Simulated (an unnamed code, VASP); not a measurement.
## One calculation of Zn2C, two programs

```xyz
3
Lattice="-0.0104 2.5755 2.5755 2.5755 -0.0104 2.5755 2.5755 2.5755 -0.0104" Properties=species:S:1:pos:R:3 pbc="T T T"
C     0.0000    0.0000    0.0000
Zn    1.2852    1.2852    1.2852
Zn    3.8555    3.8555    3.8555
```

Change from the starting cell: epitaxial_111 strain +0.3%.

Alike in both runs: task single point; functional PBE; k mesh 8 × 8 × 8; occupations fermi-dirac, width 0.02 eV; no spin polarisation.

|  | VASP | unnamed code |
| --- | --- | --- |
| version | VASP 6.6.1 | unnamed code |
| potentials or method | VASP PAW PBE potentials, release 64 (C, Zn) | plane waves, PAW |
| plane-wave cutoff (eV) | 600 | 420 |
| valence electrons in the cell | 28 | 28 |

|  | VASP | unnamed code | unnamed code less VASP |
| --- | --- | --- | --- |
| pressure (GPa) | 4.3 | 3.8 | -0.50 |
| traceless stress, the component that is largest in VASP (GPa) | 0.25 | 0.24 | -0.005 |

Run times:

- unnamed code: 1.6 s of wall time on 4 threads of an Arm Neoverse N1, started by `dft run input.yaml --threads 4 --pin off --max-ram 3686MiB --backend cpu --events-out ev --progress --plain --runs-dir out`.

Each time is that of a single run on a host shared with other jobs, which can slow it. A time includes anything else that the run computed. The unnamed code was a development build.
